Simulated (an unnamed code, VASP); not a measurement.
# Two plane-wave programs on GaSb

```
CELL_PARAMETERS angstrom
4.34917 0.00000 0.00000
-2.17458 3.76649 0.00000
0.00000 0.00000 28.00000
ATOMIC_POSITIONS crystal
Ga 0.33333 0.66667 0.51259
Sb 0.66667 0.33333 0.48741
```

Alike in both runs: functional PBE; dispersion D3(BJ); k mesh 9 × 9 × 1; occupations gaussian, width 0.01 eV; no spin polarisation.

The unnamed code relaxed the structure, and its values are those at the end. VASP's run is a single point on that final structure, the one shown.

|  | VASP | unnamed code |
| --- | --- | --- |
| version | VASP 6.6.1 | unnamed code |
| potentials or method | VASP PAW PBE potentials, release 64 (Ga_d, Sb), cutoff 400 eV | scalar-relativistic, plane waves, PAW |
| valence electrons in the cell | 18 | 28 |

```tsv
	VASP	unnamed code	unnamed code less VASP
gap on the k mesh at the Fermi level (eV)	0.92	0.94	+0.019
least direct gap on the mesh (eV)	0.92	0.94	+0.019
rms of the force components (eV/Å)	0.008	0.000	-0.0082
```

VASP's potentials hold 18 valence electrons a cell and the unnamed code's 28, so a difference there can come from the potentials and not from the codes.

Spin-orbit coupling is off throughout.

How long it took:

- unnamed code: 49 s of wall time on 1 thread of an AMD EPYC 7R43 (Zen 3), started by `dft run input.yaml --threads 1 --pin off --max-ram 3072MiB --backend cpu --events-out ev --progress --plain --runs-dir out`.

Each run was timed once on a shared host, so it is rough. The unnamed code's time covers its whole relaxation, of 6 steps. The unnamed code was a development build. These times show the scale of the cost.
